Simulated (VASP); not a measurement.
# BAs in VASP: single point with PBE+D3(BJ)

Aim: the single point of BAs with PBE+D3(BJ).

Everything below comes from runs of VASP 6.6.1. Logs are shortened: lines on timing, memory, paths and dates and some standing lists are left out, and cuts for length are marked.

### 1 The cell of the first run

The cell holds a slab with vacuum, 4 atoms: a = 3.375 Å, b = 3.375 Å, c = 17.500 Å, α = 90.00°, β = 90.00°, γ = 120.00°.

### 2 Single point, PBE+D3(BJ) (layers slid over each other, then relaxed in part)

INCAR reads:

```
SYSTEM = BAs
ALGO = Normal
DIPOL = 0.5 0.5 0.366
EDIFF = 1E-6
ENCUT = 420
GGA = PE
GGA_COMPAT = .FALSE.
IDIPOL = 3
ISIF = 2
ISMEAR = 0
IVDW = 12
LASPH = .TRUE.
LCHARG = .TRUE.
LDIPOL = .TRUE.
LELF = .TRUE.
LREAL = .FALSE.
LVACPOTAV = .TRUE.
LVHAR = .TRUE.
LWAVE = .FALSE.
NBANDS = 16
NELM = 120
NELMDL = -8
PREC = Accurate
SIGMA = 0.05
```

KPOINTS reads:

```
k-points
0
G
  9 9 1
  0 0 0
```

POSCAR reads:

```
BAs
1.0
    3.3752581598      0.0000000000      0.0000000000
   -1.6876290799      2.9230593107      0.0000000000
    0.0000000000      0.0000000000     17.5000000000
B As
2 2
Direct
    0.3333333334      0.6666666667      0.2566937874
    0.5000000000      1.0000000000      0.4744238353
    0.6666666666      0.3333333333      0.2571428571
    0.1666666667      1.3333333333      0.4739595041
```

Potentials or basis: VASP PAW PBE potentials, release 64 (B, As).

Started as:

```console
> cat potpaw_PBE.64/B/POTCAR potpaw_PBE.64/As/POTCAR > POTCAR
> mpirun -np 1 vasp_std > vasp.out
```

OUTCAR:

```text
SYSTEM = BAs
   EDIFF = 1E-6
   ENCUT = 420
   GGA = PE
   ISIF = 2
   ISMEAR = 0
   IVDW = 12
   LASPH = .TRUE.
   LREAL = .FALSE.
   NELM = 120
   NELMDL = -8
   PREC = Accurate
 IVDW          = 12

 ion  position               nearest neighbor table
   1  0.333  0.667  0.257-   3 1.95   3 1.95   3 1.95
   2  0.500  0.000  0.474-   4 1.95   4 1.95   4 1.95
   3  0.667  0.333  0.257-   1 1.95   1 1.95   1 1.95
   4  0.167  0.333  0.474-   2 1.95   2 1.95   2 1.95

  LATTYP: Found a hexagonal cell.
 ALAT       =     3.3752581598
 C/A-ratio  =     5.1847885914

  Lattice vectors:

 A1 = (   3.3752581598,   0.0000000000,   0.0000000000)
 A2 = (  -1.6876290799,   2.9230593107,   0.0000000000)
 A3 = (   0.0000000000,   0.0000000000,  17.5000000000)

Analysis of symmetry for initial positions (statically):
=====================================================================
 Subroutine PRICEL returns:
 Original cell was already a primitive cell.

 Routine SETGRP: Setting up the symmetry group for a
 hexagonal supercell.

 Subroutine GETGRP returns: Found  2 space group operations
 (whereof  2 operations were pure point group operations)
 out of a pool of 24 trial point group operations.

The static configuration has the point symmetry C_1h.

Analysis of symmetry for dynamics (positions and initial velocities):
=====================================================================
 Subroutine PRICEL returns:
 Original cell was already a primitive cell.

 Routine SETGRP: Setting up the symmetry group for a
 hexagonal supercell.

 Subroutine GETGRP returns: Found  2 space group operations
 (whereof  2 operations were pure point group operations)
 out of a pool of 24 trial point group operations.

The dynamic configuration has the point symmetry C_1h.

 Subroutine INISYM returns: Found  2 space group operations
 (whereof  2 operations are pure point group operations),
 and found     1 'primitive' translations

----------------------------------------------------------------------------------------

                                     Primitive cell

  volume of cell :     172.6564

  direct lattice vectors                    reciprocal lattice vectors
     3.375258160  0.000000000  0.000000000     0.296273634  0.171053662  0.000000000
    -1.687629080  2.923059311  0.000000000     0.000000000  0.342107324  0.000000000
     0.000000000  0.000000000 17.500000000     0.000000000  0.000000000  0.057142857

  length of vectors
     3.375258160  3.375258160 17.500000000     0.342107324  0.342107324  0.057142857

  position of ions in fractional coordinates (direct lattice)
     0.333333333  0.666666667  0.256693787
     0.500000000  0.000000000  0.474423835
     0.666666667  0.333333333  0.257142857
     0.166666667  0.333333333  0.473959504

  ion indices of the primitive-cell ions
   primitive index   ion index
                 1           1
                 2           2
                 3           3
                 4           4

----------------------------------------------------------------------------------------

 KPOINTS: k-points

Automatic generation of k-mesh.
 Grid dimensions read from file:
 generate k-points for:    9    9    1

 Generating k-lattice:

  Cartesian coordinates                     Fractional coordinates (reciprocal lattice)
     0.032919293  0.019005962  0.000000000     0.111111111  0.000000000  0.000000000
     0.000000000  0.038011925  0.000000000     0.000000000  0.111111111  0.000000000
     0.000000000  0.000000000  0.057142857     0.000000000  0.000000000  1.000000000

  Length of vectors
     0.038011925  0.038011925  0.057142857

  Shift w.r.t. Gamma in fractional coordinates (k-lattice)
     0.000000000  0.000000000  0.000000000

 Subroutine IBZKPT returns following result:
 ===========================================

 Found     25 irreducible k-points:

 Following reciprocal coordinates:
            Coordinates               Weight
  0.000000  0.000000  0.000000      1.000000
  0.111111  0.000000  0.000000      4.000000
  0.000000  0.111111  0.000000      2.000000
  0.222222  0.000000  0.000000      4.000000
  0.000000  0.222222  0.000000      2.000000
  0.333333 -0.000000  0.000000      4.000000
[... 16 lines left out ...]
 -0.222222 -0.444444  0.000000      4.000000
  0.444444  0.333333  0.000000      4.000000
   k-points           NKPTS =     25   k-points in BZ     NKDIM =     25   number of bands    NBANDS=     16
   number of dos      NEDOS =    301   number of ions     NIONS =      4
   total plane-waves  NPLWV =  69120
   dimension x,y,z NGX =    24 NGY =   24 NGZ =  120
   dimension x,y,z NGXF=    48 NGYF=   48 NGZF=  240
   ions per type =               2   2
   NGX,Y,Z   is equivalent  to a cutoff of  11.82, 11.82, 11.40 a.u.
   NGXF,Y,Z  is equivalent  to a cutoff of  23.64, 23.64, 22.80 a.u.
 SYSTEM =  BAs
   PREC   = accura    normal or accurate (medium, high low for compatibility)
   ISTART =      0    job   : 0-new  1-cont  2-samecut
   ICHARG =      2    charge: 1-file 2-atom 10-const
   ISPIN  =      1    spin polarized calculation?
   LNONCOLLINEAR =      F non collinear calculations
   LSORBIT =      F    spin-orbit coupling
   LASPH  =      T    aspherical Exc in radial PAW
   ENCUT  =  420.0 eV  30.87 Ry    5.56 a.u.   5.64  5.64 29.24*2*pi/ulx,y,z
   NELM   =    120;   NELMIN=  2; NELMDL= -8     # of ELM steps
   EDIFF  = 0.1E-05   stopping-criterion for ELM
   LREAL  =      F    real-space projection
   EDIFFG = 0.1E-04   stopping-criterion for IOM
   NSW    =      0    number of steps for IOM
   IBRION =     -1    ionic relax: 0-MD 1-quasi-New 2-CG
   NFREE  =      0    steps in history (QN), initial steepest desc. (CG)
   ISIF   =      2    stress and relaxation
   ISYM   =      2    0-nonsym 1-usesym 2-fastsym
   POTIM  = 0.5000    time-step for ionic-motion
   TEBEG  =    0.0;   TEEND  =   0.0 temperature during run
   PSTRESS=    0.0 pullay stress
   NELECT =      16.0000    total number of electrons
   NUPDOWN=      -1.0000    fix difference up-down
   EMIN   =  10.00;   EMAX   =-10.00  energy-range for DOS
   EFERMI =   0.00;   METHOD = LEGACY
   ISMEAR =     0;   SIGMA  =   0.05  broadening in eV -4-tet -1-fermi 0-gaus
   EFERMI_NEDOS =   21; number of points for ismear=-14 and -15
   IALGO  =     38    algorithm
   IMIX   =      4    mixing-type and parameters
     AMIX     =   0.40;   BMIX     =  1.00
     AMIX_MAG =   1.60;   BMIX_MAG =  1.00
  volume/ion in A,a.u.               =      43.16       291.29
  Fermi-wavevector in a.u.,A,eV,Ry     =   0.740833  1.399972  7.467343  0.548834
  Thomas-Fermi vector in A             =   1.835330
   LORBIT       =      0    0 simple, 1 ext, 2 COOP (PROOUT), +10 PAW based schemes
   GGA     = PE    functional components
   LHFCALC =     F    Hartree Fock is set to
   AEXX    =    0.0000 exact exchange contribution
   IVDW    =    12    specifies the selected vdW correction
   LEPSILON=     F    determine dielectric tensor
   LRPA    =     F    only Hartree local field effects (RPA)
 non-spin polarized calculation
 Gauss-broadening in eV      SIGMA  =   0.05
  energy-cutoff  :      420.00
  volume of cell :      172.66
 maximum number of plane-waves:      3407
   NGX = 11   NGY = 11   NGZ = 59

 dipolmoment           0.000000      0.000000     -0.000072 electrons x Angstroem

 number of electron      15.9999999 magnetization

 dipolmoment           0.000000      0.000000      0.000027 electrons x Angstroem

 Free energy of the ion-electron system (eV)
  ---------------------------------------------------
  ext. energy  EPLUGINS =         0.00000000
  ---------------------------------------------------
  free energy    TOTEN  =       -21.24448058 eV

  energy without entropy =      -21.24448058  energy(sigma->0) =      -21.24448058

 E-fermi :  -1.3411     XC(G=0):  -4.4026

 val. band max:       -1.5918999660   @ k =   0.3333   0.3333   0.0000
 cond. band min:      -0.8961708653   @ k =   0.3333   0.3333   0.0000
 fundamental gap:      0.6957291007
 Fermi energy:        -1.3411267627

 k-point     1 :       0.0000    0.0000    0.0000
  band No.  band energies     occupation
      1     -15.4925      2.00000
      2     -15.3266      2.00000
      3      -6.0755      2.00000
      4      -4.9165      2.00000
      5      -3.0880      2.00000
      6      -3.0768      2.00000
[... 8 lines left out ...]
     15       3.2904      0.00000
     16       3.2951      0.00000

 k-point     2 :       0.1111    0.0000    0.0000
  band No.  band energies     occupation
      1     -15.3197      2.00000
      2     -15.1559      2.00000
      3      -5.8785      2.00000
      4      -4.7283      2.00000
      5      -4.1532      2.00000
      6      -4.0888      2.00000
[... 8 lines left out ...]
     15       4.0103      0.00000
     16       4.0220      0.00000

 k-point     3 :       0.0000    0.1111    0.0000
  band No.  band energies     occupation
      1     -15.3200      2.00000
      2     -15.1556      2.00000
      3      -5.8787      2.00000
      4      -4.7268      2.00000
      5      -4.1578      2.00000
      6      -4.0846      2.00000
[... 8 lines left out ...]
     15       4.0015      0.00000
     16       4.0317      0.00000

 k-point     4 :       0.2222    0.0000    0.0000
  band No.  band energies     occupation
      1     -14.8124      2.00000
      2     -14.6559      2.00000
      3      -6.1747      2.00000
      4      -6.0822      2.00000
      5      -5.2903      2.00000
      6      -4.1734      2.00000
[... 8 lines left out ...]
     15       4.5277      0.00000
     16       5.6801      0.00000
[... 324 lines left out ...]
 k-point    22 :       0.3333    0.2222    0.0000
  band No.  band energies     occupation
      1     -12.8334      2.00000
      2     -12.7528      2.00000
      3      -9.3922      2.00000
      4      -9.3156      2.00000
      5      -6.9839      2.00000
      6      -6.8988      2.00000
[... 8 lines left out ...]
     15       5.9835      0.00000
     16       6.7069      0.00000

 k-point    23 :      -0.2222   -0.4444    0.0000
  band No.  band energies     occupation
      1     -12.8507      2.00000
      2     -12.7354      2.00000
      3      -9.4223      2.00000
      4      -9.2831      2.00000
      5      -6.9866      2.00000
      6      -6.8979      2.00000
[... 8 lines left out ...]
     15       5.9681      0.00000
     16       6.6616      0.00000

 k-point    24 :       0.4444    0.3333    0.0000
  band No.  band energies     occupation
      1     -12.8191      2.00000
      2     -12.7670      2.00000
      3      -9.3661      2.00000
      4      -9.3433      2.00000
      5      -6.9845      2.00000
      6      -6.8972      2.00000
[... 8 lines left out ...]
     15       5.8892      0.00000
     16       6.7985      0.00000

 [... further k-points ...]

------------------------ aborting loop because EDIFF is reached ----------------------------------------

 Edisp (eV)   -0.72587

 E8    (eV) :    -0.2971

  FORCE on cell =-STRESS in cart. coord.  units (eV):
  Direction    XX          YY          ZZ          XY          YZ          ZX
  --------------------------------------------------------------------------------------
  -------------------------------------------------------------------------------------
  Total       0.18952     0.12415    -0.01956     0.00000    -0.18105     0.00000
  in kB       1.75870     1.15205    -0.18152     0.00000    -1.68009     0.00000
  external pressure =        0.91 kB  Pullay stress =        0.00 kB

 VOLUME and BASIS-vectors are now :
 -----------------------------------------------------------------------------
  energy-cutoff  :      420.00
  volume of cell :      172.66
      direct lattice vectors                 reciprocal lattice vectors
     3.375258160  0.000000000  0.000000000     0.296273634  0.171053662  0.000000000
    -1.687629080  2.923059311  0.000000000     0.000000000  0.342107324  0.000000000
     0.000000000  0.000000000 17.500000000     0.000000000  0.000000000  0.057142857

 POSITION                                       TOTAL-FORCE (eV/Angst)
 -----------------------------------------------------------------------------------
      0.00000      1.94871      4.49214         0.000000      0.016071      0.001694
      1.68763      0.00000      8.30242         0.000000     -0.016075     -0.002079
      1.68763      0.97435      4.50000        -0.000000      0.031571     -0.002319
      0.00000      0.97435      8.29429         0.000000     -0.031567      0.002705
 -----------------------------------------------------------------------------------
    total drift:                                0.000000      0.000001      0.000232

  FREE ENERGIE OF THE ION-ELECTRON SYSTEM (eV)
  ---------------------------------------------------
  free  energy   TOTEN  =       -21.9703494753 eV

  energy  without entropy=      -21.9703494753  energy(sigma->0) =      -21.97034948

 vacuum level on the upper side and lower side of the slab         3.381         3.381
```

It took 1.9 min on 1 thread of Intel Xeon (Emerald Rapids), shared host; peak memory 0.26 GiB.

What came out:

```yaml
Free_energy: -21.9703 eV
Largest_force: 0.032 eV/Å
Band_gap_on_the_k_mesh: 0.70 eV
Dispersion_energy_per_atom: -0.181 eV
```

Forces in eV/Å, atoms in the order of the input:
```
B    0.000  0.016  0.002
B    0.000 -0.016 -0.002
As   0.000  0.032 -0.002
As   0.000 -0.032  0.003
```

Caveat: the cell differs from its parent crystal (layers slid over each other, then relaxed in part); semilocal functionals underestimate gaps, and a narrow one can read as zero.
